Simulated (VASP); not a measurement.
# TePdS in VASP: further runs

TePdS is run at these levels: LDA, PBE; tasks: relaxation of cell and atoms.

Program: VASP 6.6.1. These are calculated values, not measurements. Logs are shortened: lines on timing, memory, paths and dates and some standing lists are left out, and cuts for length are marked.

## Step 1: The cell of the first run

The cell holds a slab with vacuum, 3 atoms: a = 4.013 Å, b = 4.013 Å, c = 30.655 Å, α = 90.00°, β = 90.00°, γ = 120.00°.

## Step 2: Relaxation of cell and atoms, LDA

File INCAR:

```
  PREC = Accurate
  ENCUT = 600
  EDIFF = 1E-6
  ISMEAR = -1
  SIGMA = 0.02
  LREAL = F
  LASPH = T
  NELM = 60
  ALGO = Normal
  ISIF = 3
  LWAVE = F
  LCHARG = F
  LDIPOL = T
  IDIPOL = 3
  DIPOL = 0.5 0.5 0.294
  GGA = CA
  IBRION = 2
  NSW = 80
  EDIFFG = -0.005
```

File KPOINTS:

```
Automatic mesh
0
Gamma
  6 6 1
```

File POSCAR:

```
TePdS
1.0
    4.0131658382      0.0000000000      0.0000000000
   -2.0065829191      3.4755035654      0.0000000000
    0.0000000000      0.0000000000     30.6553102384
Pd S Te
1 1 1
Direct
    0.3333333333      0.6666666667      0.2945200841
    0.6666666667      0.3333333333      0.3333345635
    0.6666666667      0.3333333333      0.2529062969
```

Potentials or basis: VASP PAW LDA potentials, release 64 (Pd, S, Te).

Run with:

```bash
$ cat potpaw_LDA.64/Pd/POTCAR potpaw_LDA.64/S/POTCAR potpaw_LDA.64/Te/POTCAR > POTCAR
$ mpirun -np 1 vasp_std > vasp.out
```

OUTCAR:

```text
PREC = Accurate
   ENCUT = 600
   EDIFF = 1E-6
   ISMEAR = -1
   LREAL = F
   LASPH = T
   NELM = 60
   ISIF = 3
   GGA = CA
   IBRION = 2
   NSW = 80
   EDIFFG = -0.005

 ion  position               nearest neighbor table
   1  0.333  0.667  0.295-   2 2.60   2 2.60   2 2.60   3 2.64   3 2.64   3 2.64
   2  0.667  0.333  0.333-   3 2.47   1 2.60   1 2.60   1 2.60
   3  0.667  0.333  0.253-   2 2.47   1 2.64   1 2.64   1 2.64

  LATTYP: Found a hexagonal cell.
 ALAT       =     4.0131658382
 C/A-ratio  =     7.6386851365

  Lattice vectors:

 A1 = (   4.0131658382,   0.0000000000,   0.0000000000)
 A2 = (  -2.0065829191,   3.4755035654,   0.0000000000)
 A3 = (   0.0000000000,   0.0000000000,  30.6553102384)

Analysis of symmetry for initial positions (statically):
=====================================================================
 Subroutine PRICEL returns:
 Original cell was already a primitive cell.

 Routine SETGRP: Setting up the symmetry group for a
 hexagonal supercell.

 Subroutine GETGRP returns: Found  6 space group operations
 (whereof  6 operations were pure point group operations)
 out of a pool of 24 trial point group operations.

The static configuration has the point symmetry C_3v.

Analysis of symmetry for dynamics (positions and initial velocities):
=====================================================================
 Subroutine PRICEL returns:
 Original cell was already a primitive cell.

 Routine SETGRP: Setting up the symmetry group for a
 hexagonal supercell.

 Subroutine GETGRP returns: Found  6 space group operations
 (whereof  6 operations were pure point group operations)
 out of a pool of 24 trial point group operations.

The dynamic configuration has the point symmetry C_3v.

 Subroutine INISYM returns: Found  6 space group operations
 (whereof  6 operations are pure point group operations),
 and found     1 'primitive' translations

----------------------------------------------------------------------------------------

                                     Primitive cell

  volume of cell :     427.5733

  direct lattice vectors                    reciprocal lattice vectors
     4.013165838  0.000000000  0.000000000     0.249179835  0.143864045  0.000000000
    -2.006582919  3.475503565  0.000000000     0.000000000  0.287728089  0.000000000
     0.000000000  0.000000000 30.655310238     0.000000000  0.000000000  0.032620776

  length of vectors
     4.013165838  4.013165838 30.655310238     0.287728089  0.287728089  0.032620776

  position of ions in fractional coordinates (direct lattice)
     0.333333333  0.666666667  0.294520084
     0.666666667  0.333333333  0.333334564
     0.666666667  0.333333333  0.252906297

  ion indices of the primitive-cell ions
   primitive index   ion index
                 1           1
                 2           2
                 3           3

----------------------------------------------------------------------------------------

 KPOINTS: Automatic mesh

Automatic generation of k-mesh.
 Grid dimensions read from file:
 generate k-points for:    6    6    1

 Generating k-lattice:

  Cartesian coordinates                     Fractional coordinates (reciprocal lattice)
     0.041529972  0.023977341  0.000000000     0.166666667  0.000000000  0.000000000
     0.000000000  0.047954682  0.000000000     0.000000000  0.166666667  0.000000000
     0.000000000  0.000000000  0.032620776     0.000000000  0.000000000  1.000000000

  Length of vectors
     0.047954682  0.047954682  0.032620776

[... 30 lines left out ...]
   LNONCOLLINEAR =      F non collinear calculations
   LSORBIT =      F    spin-orbit coupling
   LASPH  =      T    aspherical Exc in radial PAW
   ENCUT  =  600.0 eV  44.10 Ry    6.64 a.u.   8.02  8.02 61.23*2*pi/ulx,y,z
   NELM   =     60;   NELMIN=  2; NELMDL= -5     # of ELM steps
   EDIFF  = 0.1E-05   stopping-criterion for ELM
   LREAL  =      F    real-space projection
   EDIFFG = -.5E-02   stopping-criterion for IOM
   NSW    =     80    number of steps for IOM
   IBRION =      2    ionic relax: 0-MD 1-quasi-New 2-CG
   NFREE  =      1    steps in history (QN), initial steepest desc. (CG)
   ISIF   =      3    stress and relaxation
   ISYM   =      2    0-nonsym 1-usesym 2-fastsym
   POTIM  = 0.5000    time-step for ionic-motion
   TEBEG  =    0.0;   TEEND  =   0.0 temperature during run
   PSTRESS=    0.0 pullay stress
   NELECT =      22.0000    total number of electrons
   NUPDOWN=      -1.0000    fix difference up-down
   EMIN   =  10.00;   EMAX   =-10.00  energy-range for DOS
   EFERMI =   0.00;   METHOD = LEGACY
   ISMEAR =    -1;   SIGMA  =   0.02  broadening in eV -4-tet -1-fermi 0-gaus
   EFERMI_NEDOS =   21; number of points for ismear=-14 and -15
   IALGO  =     38    algorithm
   IMIX   =      4    mixing-type and parameters
     AMIX     =   0.40;   BMIX     =  1.00
     AMIX_MAG =   1.60;   BMIX_MAG =  1.00
  volume/ion in A,a.u.               =     142.52       961.80
  Fermi-wavevector in a.u.,A,eV,Ry     =   0.608899  1.150653  5.044475  0.370758
  Thomas-Fermi vector in A             =   1.663898
   LORBIT       =      0    0 simple, 1 ext, 2 COOP (PROOUT), +10 PAW based schemes
   GGA     = CA    functional components
   LHFCALC =     F    Hartree Fock is set to
   AEXX    =    0.0000 exact exchange contribution
   IVDW    =     0    specifies the selected vdW correction
   LEPSILON=     F    determine dielectric tensor
   LRPA    =     F    only Hartree local field effects (RPA)
 conjugate gradient relaxation of ions
 non-spin polarized calculation
  energy-cutoff  :      600.00
  volume of cell :      427.57
 maximum number of plane-waves:     14322
   NGX = 17   NGY = 17   NGZ =123

--------------------------------------- Ionic step        1  -------------------------------------------

 number of electron      22.0000000 magnetization

 Free energy of the ion-electron system (eV)
  ---------------------------------------------------
  ext. energy  EPLUGINS =         0.00000000
  ---------------------------------------------------
  free energy    TOTEN  =       -14.67038556 eV

  energy without entropy =      -14.67028154  energy(sigma->0) =      -14.67033355

------------------------ aborting loop because EDIFF is reached ----------------------------------------

  FORCE on cell =-STRESS in cart. coord.  units (eV):
  Direction    XX          YY          ZZ          XY          YZ          ZX
  --------------------------------------------------------------------------------------
  -------------------------------------------------------------------------------------
  Total       -2.5320382     -2.5320382     -1.7809028     -0.0000000      0.0000000      0.0000000
  in kB       -9.4879039     -9.4879039     -6.6732938     -0.0000000      0.0000000      0.0000000
  external PRESSURE =      -8.5497005 kB  Pullay stress =       0.0000000 kB
[... 61 lines left out ...]
--------------------------------------- Ionic step        3  -------------------------------------------

 number of electron      22.0000001 magnetization

 dipolmoment           0.000000      0.000000      0.110548 electrons x Angstroem

------------------------ aborting loop because EDIFF is reached ----------------------------------------

  FORCE on cell =-STRESS in cart. coord.  units (eV):
  Direction    XX          YY          ZZ          XY          YZ          ZX
  --------------------------------------------------------------------------------------
  -------------------------------------------------------------------------------------
  Total       -0.5321805     -0.5321805      0.6569275      0.0000000      0.0000000     -0.0000000
  in kB       -2.0937673     -2.0937673      2.5845619      0.0000000      0.0000000     -0.0000000
  external PRESSURE =      -0.5343243 kB  Pullay stress =       0.0000000 kB
[... 18 lines left out ...]
  FREE ENERGIE OF THE ION-ELECTRON SYSTEM (eV)
  ---------------------------------------------------
  free  energy   TOTEN  =       -14.7411990289 eV

  energy  without entropy=      -14.7411392526  energy(sigma->0) =      -14.74116914

[... ionic steps 4 to 7 ...]

--------------------------------------- Ionic step        8  -------------------------------------------

 number of electron      21.9999996 magnetization

------------------------ aborting loop because EDIFF is reached ----------------------------------------
[... 69 lines left out ...]
--------------------------------------- Ionic step       10  -------------------------------------------

 number of electron      21.9999997 magnetization

 dipolmoment           0.000000     -0.000000      0.109269 electrons x Angstroem

 Free energy of the ion-electron system (eV)
  ---------------------------------------------------
  ext. energy  EPLUGINS =         0.00000000
  ---------------------------------------------------
  free energy    TOTEN  =       -14.75917963 eV

  energy without entropy =      -14.75909383  energy(sigma->0) =      -14.75913673

 E-fermi :  -2.2884     XC(G=0):  -2.1887

 val. band max:       -2.4058786759   @ k =   0.0000   0.0000   0.0000
 cond. band min:      -2.1708026516   @ k =   0.3333   0.3333   0.0000
 fundamental gap:      0.2350760243
 Fermi energy:        -2.2883642572

 k-point     1 :       0.0000    0.0000    0.0000
  band No.  band energies     occupation
      1     -17.3011      2.00000
      2     -14.0869      2.00000
      3      -8.3116      2.00000
      4      -7.7514      2.00000
      5      -7.7514      2.00000
      6      -6.5294      2.00000
      7      -6.5294      2.00000
      8      -4.5654      2.00000
      9      -2.5346      1.99999
     10      -2.4059      1.99440
     11      -2.4059      1.99440
     12      -1.4313      0.00000
     13      -1.4313      0.00000
     14      -0.0424      0.00000
[... 97 lines left out ...]
      4      -7.9213      2.00000
      5      -7.2275      2.00000
      6      -7.2136      2.00000
      7      -5.9575      2.00000
      8      -5.8864      2.00000
      9      -5.3996      2.00000
     10      -5.0604      2.00000
     11      -4.3140      2.00000
     12      -2.1708      0.00558
     13      -0.4865      0.00000
     14       2.3957      0.00000
     15       2.6112      0.00000

------------------------ aborting loop because EDIFF is reached ----------------------------------------

 vacuum level on the upper side and lower side of the slab       (xc-potential included)         0.553        -0.938

  FORCE on cell =-STRESS in cart. coord.  units (eV):
  Direction    XX          YY          ZZ          XY          YZ          ZX
  --------------------------------------------------------------------------------------
  -------------------------------------------------------------------------------------
  Total       -0.0046926     -0.0046926      0.0090040      0.0000000      0.0000000     -0.0000000
  in kB       -0.0188403     -0.0188403      0.0361502      0.0000000      0.0000000     -0.0000000
  external PRESSURE =      -0.0005102 kB  Pullay stress =       0.0000000 kB
[... 18 lines left out ...]
  FREE ENERGIE OF THE ION-ELECTRON SYSTEM (eV)
  ---------------------------------------------------
  free  energy   TOTEN  =       -14.7591796253 eV

  energy  without entropy=      -14.7590938262  energy(sigma->0) =      -14.75913673

 reached required accuracy - stopping structural energy minimisation

 vacuum level on the upper side and lower side of the slab         2.475         0.958
```

It took 5.7 min on 1 thread of AMD EPYC 9R45 (Zen 5), shared host; peak memory 0.46 GiB.

What came out:

```yaml
Free_energy: -14.7592 eV
Relaxed_cell: a = 3.880 Å, b = 3.880 Å, c = 30.604 Å, α = 90.00°, β = 90.00°, γ = 120.00°
Space_group_after_relaxing_to_0.1_Å: P3m1 (No. 156)
Energy_gained_by_relaxing: 29.6 meV/atom
Ionic_steps: 10
Largest_force_after_relaxing: 0.004 eV/Å
Band_gap_on_the_k_mesh: 0.24 eV (least direct gap 0.76 eV)
```

Forces on the atoms (eV/Å):
```
Pd   0.000  0.000  0.001
S    0.000  0.000  0.003
Te   0.000  0.000 -0.004
```

Step by step:
| step | energy change (eV) | largest force (eV/Å) | pressure (GPa) | volume (Å³) |
| --- | --- | --- | --- | --- |
| 1 | 0.0000 | 0.7558 | -0.85 | 427.57 |
| 2 | 0.0622 | 2.2538 | 1.39 | 382.19 |
| 3 | -0.0708 | 0.3587 | -0.05 | 407.23 |
| 4 | -0.0857 | 0.1425 | -0.02 | 402.16 |
| 5 | -0.0878 | 0.1191 | 0.01 | 399.15 |
| 6 | -0.0878 | 0.1202 | 0.01 | 399.32 |
| 7 | -0.0885 | 0.0522 | -0.01 | 399.52 |
| 8 | -0.0887 | 0.0369 | -0.03 | 399.66 |
| 9 | -0.0886 | 0.0670 | 0.05 | 398.08 |
| 10 | -0.0888 | 0.0040 | 0.00 | 399.06 |

Final structure:
```
Pd S Te
1.0
     3.88030    0.00000    0.00000
    -1.94015    3.36043    0.00000
     0.00000    0.00000   30.60397
Pd S Te
1 1 1
Direct
  0.33333 0.66667 0.29520
  0.66667 0.33333 0.33299
  0.66667 0.33333 0.25257
```

Caveat: the relaxation moved the vacuum too, so the length across it says nothing of the material; spin-orbit coupling is left out, which moves the levels of the heavy elements.

(Continued in part 2 of 2.)
